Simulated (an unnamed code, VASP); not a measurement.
# Two plane-wave programs on AlZnAsS

```
Al As Zn S
1.0
     4.05010    0.00000    0.00000
     0.00000    5.72771    0.00000
     0.00000    0.00000    7.79972
Al As Zn S
2 2 2 2
Direct
  0.00000 0.98866 0.00017
  0.50000 0.48866 0.25946
  0.50000 0.23834 0.00090
  0.00000 0.73834 0.25873
  0.00000 0.01241 0.50123
  0.50000 0.51241 0.75840
  0.50000 0.26058 0.50835
  0.00000 0.76058 0.75128
```

Alike in both runs: functional PBE; k mesh 6 × 6 × 4; occupations gaussian, width 0.03 eV; no spin polarisation.

The unnamed code relaxed the structure, and its values are those at the end. VASP's run is a single point on that final structure, the one shown.

|  | VASP | unnamed code |
| --- | --- | --- |
| version | VASP 6.6.1 | unnamed code |
| potentials or method | VASP PAW PBE potentials, release 64 (Al, As, Zn, S), cutoff 400 eV | scalar-relativistic, plane waves, PAW |
| valence electrons in the cell | 52 | 72 |

```csv
,VASP,unnamed code,unnamed code less VASP
gap on the k mesh at the Fermi level (eV),1.31,1.31,0.000
least direct gap on the mesh (eV),1.35,1.35,0.000
rms of the force components (eV/Å),0.007,0.001,-0.0060
```

With one functional, cell and mesh, what is left measures potentials, basis and numerics. VASP's potentials hold 52 valence electrons a cell and the unnamed code's 72, so a difference there can come from the potentials and not from the codes.

Run times:

|  | unnamed code | VASP |
| --- | --- | --- |
| wall time | 83 s | not given |
| run on | 2 threads | 1 core |
| processor | AMD EPYC 7R13 (Zen 3) | Intel Xeon Platinum 8488C (Sapphire Rapids) |
| launch command | `dft run input.yaml --threads 2 --pin off --max-ram 32768MiB --backend cpu --events-out ev --progress --plain --runs-dir out` | `mpirun -np 1 vasp_std > vasp.out` |

Each time is that of a single run on a shared host, so it is rough. The unnamed code's time covers its whole relaxation, of 6 steps. The unnamed code was a development build.
